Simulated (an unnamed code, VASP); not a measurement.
**As in VASP and in the unnamed code**

File INCAR:

```
SYSTEM = As
PREC = Accurate
ENCUT = 520
EDIFF = 1E-6
ISMEAR = -1
SIGMA = 0.1
LREAL = .FALSE.
LASPH = .TRUE.
NELM = 60
ALGO = Normal
ISIF = 2
LWAVE = .FALSE.
LCHARG = .FALSE.
GGA = PE
NBANDS = 14
```

KPOINTS

```
regular mesh
0
G
  10 10 15
  0 0 0
```

POSCAR

```
As
1.0
    4.9148777733      0.0000000000      0.0000000000
   -2.4574388866      4.2564090081      0.0000000000
    0.0000000000      0.0000000000      2.8649413931
As
3
Direct
    1.0000000000      1.0000000000      0.0000000000
    0.3333333333      0.6666666667      0.5000000000
    0.6666666667      0.3333333333      0.5000000000
```

Input for the unnamed code:

```yaml
crystal:
  lattice:
    - [4.9148777733, 0.0, 0.0]
    - [-2.4574388866, 4.2564090081, 0.0]
    - [0.0, 0.0, 2.8649413931]
  atoms:
    - { symbol: As, position: [1.0, 1.0, 0.0] }
    - { symbol: As, position: [0.3333333333, 0.6666666667, 0.5] }
    - { symbol: As, position: [0.6666666667, 0.3333333333, 0.5] }
hamiltonian:
  xc: pbe
  pseudopotentials:
    kind: paw
    paw:
      As: "pseudopotentials/As.paw"
basis:
  ecutwfc: 420
  fft_grid_basis: typed
kpoints:
  mp_grid: { grid: [10, 10, 15], shift: [0, 0, 0] }
magnetization:
  spin_polarized: false
scf:
  occupations: { method: fermi_dirac, width: 0.1 }
output:
  stress: true
```

Alike in both runs: task single point; functional PBE; k mesh 10 × 10 × 15; occupations fermi-dirac, width 0.1 eV; no spin polarisation.

|  | VASP | unnamed code |
| --- | --- | --- |
| version | VASP 6.6.1 | unnamed code |
| potentials or method | VASP PAW PBE potentials, release 64 (As) | plane waves (420 eV) with PAW, scalar-relativistic |
| plane-wave cutoff (eV) | 520 | 420 |
| valence electrons in the cell | 15 | 45 |

|  | VASP | unnamed code | unnamed code less VASP |
| --- | --- | --- | --- |
| pressure (GPa) | -2.7 | -2.8 | -0.05 |
| traceless stress, the component that is largest in VASP (GPa) | -0.42 | -0.43 | -0.009 |

VASP's potentials hold 15 valence electrons a cell and the unnamed code's 45, so a difference there can come from the potentials and not from the codes.
